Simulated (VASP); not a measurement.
# BaAlSiH (Cm) in VASP: a series of runs

The runs below take BaAlSiH through single point, with LDA.

Program: VASP 6.6.1. These are calculated values, not measurements. Logs are shortened: lines on timing, memory, paths and dates and some standing lists are left out, and cuts for length are marked.

### 1 The cell of the first run

The structure is monoclinic, space group Cm (No. 8). The conventional cell has a = 7.507 Å, b = 4.334 Å, c = 5.263 Å, α = 90.00°, β = 90.00°, γ = 90.00°. Ba (site symmetry m) has 3 H at 2.60 Å and 6 Al at 3.46 to 3.78 Å and 6 Si at 3.47 to 3.79 Å within 3.8 Å. Al (site symmetry m) has 1 H at 1.74 Å within 2.3 Å. Within 3.3 Å of Si (site symmetry m) lie 3 Al at 2.51 to 2.58 Å and 3 H at 3.30 Å. Within 2.3 Å of H (site symmetry m) lie 1 Al at 1.74 Å.

### 2 Single point, LDA (all Al atoms moved +0.050 Å, as atom 2 along Cartesian [0 1 0])

File INCAR:

```
SYSTEM = BaAlSiH
PREC = Accurate ; ENCUT = 520
EDIFF = 1E-6 ; ISMEAR = 0
SIGMA = 0.05 ; LREAL = .FALSE.
LASPH = .TRUE. ; NELM = 100
ALGO = Normal ; ISIF = 2
LWAVE = .FALSE. ; LCHARG = .FALSE.
GGA = CA ; NBANDS = 17
```

File KPOINTS:

```
regular mesh
0
G
  9 9 6
  0 0 0
```

File POSCAR:

```
BaAlSiH
1.0
    4.3342275204      0.0000000000      0.0000000000
   -2.1671137602      3.7535511384      0.0000000000
    0.0000000000      0.0000000000      5.2625520000
Ba Al Si H
1 1 1 1
Direct
    1.0000000000      0.0000000000      0.0004360000
    0.6733270262      0.3466540523      0.4652480000
    0.3333333333      0.6666666667      0.5423070000
    0.6666666667      0.3333333333      0.1349100000
```

Potentials or basis: VASP PAW LDA potentials, release 64 (Ba_sv, Al, Si, H).

Run with:

```console
$ cat potpaw_LDA.64/Ba_sv/POTCAR potpaw_LDA.64/Al/POTCAR potpaw_LDA.64/Si/POTCAR potpaw_LDA.64/H/POTCAR > POTCAR
$ mpirun -np 1 vasp_std > vasp.out
```

OUTCAR:

```text
SYSTEM = BaAlSiH
   PREC = Accurate
   ENCUT = 520
   EDIFF = 1E-6
   ISMEAR = 0
   LREAL = .FALSE.
   LASPH = .TRUE.
   NELM = 100
   ISIF = 2
   GGA = CA

 ion  position               nearest neighbor table
   1  0.000  0.000  0.000-   4 2.60   4 2.60   4 2.60   2 3.46   3 3.47   3 3.47   3 3.47   2 3.52
                             2 3.52   2 3.73   2 3.78   2 3.78   3 3.79   3 3.79   3 3.79
   2  0.673  0.347  0.465-   4 1.74   3 2.51   3 2.51   3 2.58   1 3.46   1 3.52   1 3.52   1 3.73
                             1 3.78   1 3.78
   3  0.333  0.667  0.542-   2 2.51   2 2.51   2 2.58   1 3.47   1 3.47   1 3.47   1 3.79   1 3.79
                             1 3.79
   4  0.667  0.333  0.135-   2 1.74   1 2.60   1 2.60   1 2.60

  LATTYP: Found a hexagonal cell.
 ALAT       =     4.3342275204
 C/A-ratio  =     1.2141845289

  Lattice vectors:

 A1 = (   4.3342275204,   0.0000000000,   0.0000000000)
 A2 = (  -2.1671137602,   3.7535511384,   0.0000000000)
 A3 = (   0.0000000000,   0.0000000000,   5.2625520000)

Analysis of symmetry for initial positions (statically):
=====================================================================
 Subroutine PRICEL returns:
 Original cell was already a primitive cell.

 Routine SETGRP: Setting up the symmetry group for a
 hexagonal supercell.

 Subroutine GETGRP returns: Found  2 space group operations
 (whereof  2 operations were pure point group operations)
 out of a pool of 24 trial point group operations.

The static configuration has the point symmetry C_1h.

Analysis of symmetry for dynamics (positions and initial velocities):
=====================================================================
 Subroutine PRICEL returns:
 Original cell was already a primitive cell.

 Routine SETGRP: Setting up the symmetry group for a
 hexagonal supercell.

 Subroutine GETGRP returns: Found  2 space group operations
 (whereof  2 operations were pure point group operations)
 out of a pool of 24 trial point group operations.

The dynamic configuration has the point symmetry C_1h.

 Subroutine INISYM returns: Found  2 space group operations
 (whereof  2 operations are pure point group operations),
 and found     1 'primitive' translations

----------------------------------------------------------------------------------------

                                     Primitive cell

  volume of cell :      85.6151

[... 87 lines left out ...]
   LNONCOLLINEAR =      F non collinear calculations
   LSORBIT =      F    spin-orbit coupling
   LASPH  =      T    aspherical Exc in radial PAW
   ENCUT  =  520.0 eV  38.22 Ry    6.18 a.u.   8.06  8.06  9.78*2*pi/ulx,y,z
   NELM   =    100;   NELMIN=  2; NELMDL= -5     # of ELM steps
   EDIFF  = 0.1E-05   stopping-criterion for ELM
   LREAL  =      F    real-space projection
   EDIFFG = 0.1E-04   stopping-criterion for IOM
   NSW    =      0    number of steps for IOM
   IBRION =     -1    ionic relax: 0-MD 1-quasi-New 2-CG
   NFREE  =      0    steps in history (QN), initial steepest desc. (CG)
   ISIF   =      2    stress and relaxation
   ISYM   =      2    0-nonsym 1-usesym 2-fastsym
   POTIM  = 0.5000    time-step for ionic-motion
   TEBEG  =    0.0;   TEEND  =   0.0 temperature during run
   PSTRESS=    0.0 pullay stress
   NELECT =      18.0000    total number of electrons
   NUPDOWN=      -1.0000    fix difference up-down
   EMIN   =  10.00;   EMAX   =-10.00  energy-range for DOS
   EFERMI =   0.00;   METHOD = LEGACY
   ISMEAR =     0;   SIGMA  =   0.05  broadening in eV -4-tet -1-fermi 0-gaus
   EFERMI_NEDOS =   21; number of points for ismear=-14 and -15
   IALGO  =     38    algorithm
   IMIX   =      4    mixing-type and parameters
     AMIX     =   0.40;   BMIX     =  1.00
     AMIX_MAG =   1.60;   BMIX_MAG =  1.00
  volume/ion in A,a.u.               =      21.40       144.44
  Fermi-wavevector in a.u.,A,eV,Ry     =   0.973454  1.839562 12.893058  0.947613
  Thomas-Fermi vector in A             =   2.103835
   LORBIT       =      0    0 simple, 1 ext, 2 COOP (PROOUT), +10 PAW based schemes
   GGA     = CA    functional components
   LHFCALC =     F    Hartree Fock is set to
   AEXX    =    0.0000 exact exchange contribution
   IVDW    =     0    specifies the selected vdW correction
   LEPSILON=     F    determine dielectric tensor
   LRPA    =     F    only Hartree local field effects (RPA)
 non-spin polarized calculation
 Gauss-broadening in eV      SIGMA  =   0.05
  energy-cutoff  :      520.00
  volume of cell :       85.62
 maximum number of plane-waves:      2319
   NGX = 17   NGY = 17   NGZ = 19

 number of electron      18.0000002 magnetization

 Free energy of the ion-electron system (eV)
  ---------------------------------------------------
  ext. energy  EPLUGINS =         0.00000000
  ---------------------------------------------------
  free energy    TOTEN  =       -17.77658670 eV

  energy without entropy =      -17.77658670  energy(sigma->0) =      -17.77658670

 E-fermi :   3.8052     XC(G=0):  -9.3454

 val. band max:        3.5357092067   @ k =   0.0000   0.0000   0.5000
 cond. band min:       4.1197951256   @ k =   0.0000   0.4444   0.1667
 fundamental gap:      0.5840859189
 Fermi energy:         3.8052408681

 k-point     1 :       0.0000    0.0000    0.0000
  band No.  band energies     occupation
      1     -23.7849      2.00000
      2      -9.1899      2.00000
      3      -8.8211      2.00000
      4      -8.8157      2.00000
      5      -5.2070      2.00000
      6      -0.5196      2.00000
[... 457 lines left out ...]
      4      -9.0382      2.00000
      5      -3.1678      2.00000
      6      -2.0283      2.00000
[... 9 lines left out ...]
     16      10.2223      0.00000
     17      10.8043      0.00000

 [... further k-points ...]
[... 5 lines left out ...]
  --------------------------------------------------------------------------------------
  -------------------------------------------------------------------------------------
  Total       -1.5944749     -1.6931619     -1.6462660      0.0000000      0.0319356      0.0000000
  in kB      -29.8385578    -31.6853580    -30.8077614      0.0000000      0.5976337      0.0000000
  external PRESSURE =     -30.7772257 kB  Pullay stress =       0.0000000 kB

 VOLUME and BASIS-vectors are now :
 -----------------------------------------------------------------------------
  energy-cutoff  :      520.00
  volume of cell :       85.62
      direct lattice vectors                 reciprocal lattice vectors
     4.334227520  0.000000000  0.000000000     0.230721621  0.133207190  0.000000000
    -2.167113760  3.753551138  0.000000000     0.000000000  0.266414380  0.000000000
     0.000000000  0.000000000  5.262552000     0.000000000  0.000000000  0.190021875

 POSITION                                       TOTAL-FORCE (eV/Angst)
 -----------------------------------------------------------------------------------
      0.00000      0.00000      0.00229        -0.000000      0.058837      0.026742
      2.16711      1.30118      2.44839         0.000000     -0.365605      0.029074
     -0.00000      2.50237      2.85392        -0.000000      0.295691      0.021316
      2.16711      1.25118      0.70997        -0.000000      0.011078     -0.077132
 -----------------------------------------------------------------------------------
    total drift:                                0.000000      0.000002     -0.000137

  FREE ENERGIE OF THE ION-ELECTRON SYSTEM (eV)
  ---------------------------------------------------
  free  energy   TOTEN  =       -17.7765867024 eV

  energy  without entropy=      -17.7765867024  energy(sigma->0) =      -17.77658670
```

OSZICAR:

```text
N       E                     dE             d eps       ncg     rms          rms(c)
DAV:   1     0.633945807087E+02    0.63395E+02   -0.73034E+03  4760   0.898E+02
DAV:   2    -0.139445755569E+02   -0.77339E+02   -0.73402E+02  6315   0.150E+02
DAV:   3    -0.183067925245E+02   -0.43622E+01   -0.43423E+01  6682   0.347E+01
DAV:   4    -0.184135441338E+02   -0.10675E+00   -0.10671E+00  6686   0.530E+00
DAV:   5    -0.184155217719E+02   -0.19776E-02   -0.19776E-02  7203   0.574E-01    0.594E+00
DAV:   6    -0.179045023169E+02    0.51102E+00   -0.44650E-01  6081   0.318E+00    0.347E+00
DAV:   7    -0.177779096360E+02    0.12659E+00   -0.50943E-01  6123   0.332E+00    0.758E-01
DAV:   8    -0.177768520678E+02    0.10576E-02   -0.53962E-02  5413   0.121E+00    0.268E-01
DAV:   9    -0.177765956875E+02    0.25638E-03   -0.17109E-03  6018   0.219E-01    0.940E-02
DAV:  10    -0.177765827464E+02    0.12941E-04   -0.18098E-04  6338   0.662E-02    0.415E-02
DAV:  11    -0.177765881504E+02   -0.54040E-05   -0.20440E-05  5784   0.226E-02    0.103E-02
DAV:  12    -0.177765867737E+02    0.13768E-05   -0.72640E-06  6231   0.129E-02    0.212E-03
DAV:  13    -0.177765867024E+02    0.71240E-07   -0.95483E-07  3812   0.537E-03
   1 F= -.17776587E+02 E0= -.17776587E+02  d E =-.139204E-16
```

It took 1.9 min on 1 thread of Intel Xeon Platinum 8488C (Sapphire Rapids), shared host; peak memory 0.35 GiB.

What came out:

* Free energy: -17.7766 eV
* Pressure: -3.1 GPa
* Largest force: 0.367 eV/Å
* Band gap on the k mesh: 0.58 eV (least direct gap 1.14 eV)

Forces on the atoms (eV/Å):
```
Ba   0.000  0.059  0.027
Al   0.000 -0.366  0.029
Si   0.000  0.296  0.021
H    0.000  0.011 -0.077
```

Caveat: the cell differs from its parent crystal (all Al atoms moved +0.050 Å, as atom 2 along Cartesian [0 1 0]); the cell stands under tension; spin-orbit coupling is left out, which moves the levels of the heavy elements.

### 3 Single point, LDA (all Al atoms moved -0.100 Å, as atom 2 along Cartesian [0 1 0])

File INCAR:

```
SYSTEM = BaAlSiH
PREC = Accurate
ENCUT = 520
EDIFF = 1E-6
ISMEAR = 0
SIGMA = 0.05
LREAL = .False.
LASPH = .True.
NELM = 100
ALGO = Normal
ISIF = 2
LWAVE = .False.
LCHARG = .False.
NBANDS = 17
```

File KPOINTS:

```
regular mesh
0
Gamma
  9 9 6
  0 0 0
```

POSCAR: that of step 2 with these lines changed.

```diff
@@ -9,3 +9,3 @@
     1.0000000000      0.0000000000      0.0004360000
-    0.6733270262      0.3466540523      0.4652480000
+    0.6533459477      0.3066918953      0.4652480000
     0.3333333333      0.6666666667      0.5423070000
```

Potentials or basis: VASP PAW LDA potentials, release 64 (Ba_sv, Al, Si, H).

Run with:

```console
$ cat potpaw_LDA.64/Ba_sv/POTCAR potpaw_LDA.64/Al/POTCAR potpaw_LDA.64/Si/POTCAR potpaw_LDA.64/H/POTCAR > POTCAR
$ mpirun -np 1 vasp_std > vasp.out
```

It took 2.5 min on 1 thread of Intel Xeon Platinum 8488C (Sapphire Rapids), shared host; peak memory 0.34 GiB.

Results (log left out):

```yaml
Free_energy: -17.7459 eV
Pressure: -3.0 GPa
Largest_force: 0.821 eV/Å
Band_gap_on_the_k_mesh: 0.51 eV (least direct gap 1.14 eV)
```

Forces on the atoms (eV/Å):
```
Ba   0.000 -0.103  0.023
Al   0.000  0.821  0.004
Si   0.000 -0.697  0.039
H    0.000 -0.021 -0.066
```

Stress tensor (GPa, compression positive):
```
-3.24  0.00  0.00
 0.00 -2.56 -0.22
 0.00 -0.22 -3.09
```

Levels at points of the mesh, in eV from the valence-band top:
| k point | band 6 | band 7 | band 8 | band 9 | band 10 | band 11 | band 12 | band 13 |
| --- | --- | --- | --- | --- | --- | --- | --- | --- |
| (0.00, 0.00, 0.00) | -4.12 | -0.92 | -0.76 | -0.39 | 1.16 | 2.84 | 3.15 | 3.93 |
| (0.00, 0.00, 0.50) | -5.19 | -0.46 | -0.08 | 0.00 | 1.54 | 1.56 | 1.84 | 2.41 |

Caveat: the cell differs from its parent crystal (all Al atoms moved -0.100 Å, as atom 2 along Cartesian [0 1 0]); spin-orbit coupling is left out, which moves the levels of the heavy elements.
